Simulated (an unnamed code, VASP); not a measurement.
## ZnSe in VASP and in the unnamed code

```xyz
12
Lattice="4.0064 0.0000 0.0000 0.0000 5.6659 0.0000 0.0000 0.0000 25.0160" Properties=species:S:1:pos:R:3 pbc="T T T"
Zn    2.0032    2.8329    7.5000
Zn    0.0000    0.0000    9.5032
Zn    2.0032    2.8329   11.5064
Zn    0.0000    0.0000   13.5096
Zn    2.0032    2.8329   15.5128
Zn    0.0000    0.0000   17.5160
Se    0.0000    1.4165    7.5000
Se    2.0032    4.2494    9.5032
Se    0.0000    1.4165   11.5064
Se    2.0032    4.2494   13.5096
Se    0.0000    1.4165   15.5128
Se    2.0032    4.2494   17.5160
```

Alike in both runs: task single point; functional r2SCAN; k mesh 7 × 5 × 1; occupations gaussian, width 0.05 eV; no spin polarisation.

|  | VASP | unnamed code |
| --- | --- | --- |
| version | VASP 6.6.1 | unnamed code |
| potentials or method | VASP PAW PBE potentials, release 64 (Zn, Se) | scalar-relativistic, plane waves, PAW |
| plane-wave cutoff (eV) | 520 | 500 |
| valence electrons in the cell | 108 | 168 |

The unnamed code gave:

| Quantity | Value |
| --- | --- |
| gap on the k mesh at the Fermi level (eV) | 1.56 |
| least direct gap on the mesh (eV) | 1.56 |
| rms of the force components (eV/Å) | 0.471 |

Which values does VASP return?

gap on the k mesh at the Fermi level (eV): 1.55; least direct gap on the mesh (eV): 1.55; rms of the force components (eV/Å): 0.472.

VASP's potentials were made for PBE, not for r2SCAN. VASP's potentials hold 108 valence electrons a cell and the unnamed code's 168, so a difference there can come from the potentials and not from the codes. The unnamed code's warnings: xc potential rough in thin density.

Time and hardware:

- unnamed code: 108 s of wall time on 2 threads of an AMD EPYC 7R43 (Zen 3), started by `dft run input.yaml --threads 2 --pin off --max-ram 5120MiB --backend cpu --events-out ev --progress --plain --runs-dir out`.

Each time is that of a single run on a shared host, so it is rough. A run may also have computed things that aren't shown. The unnamed code was a development build.
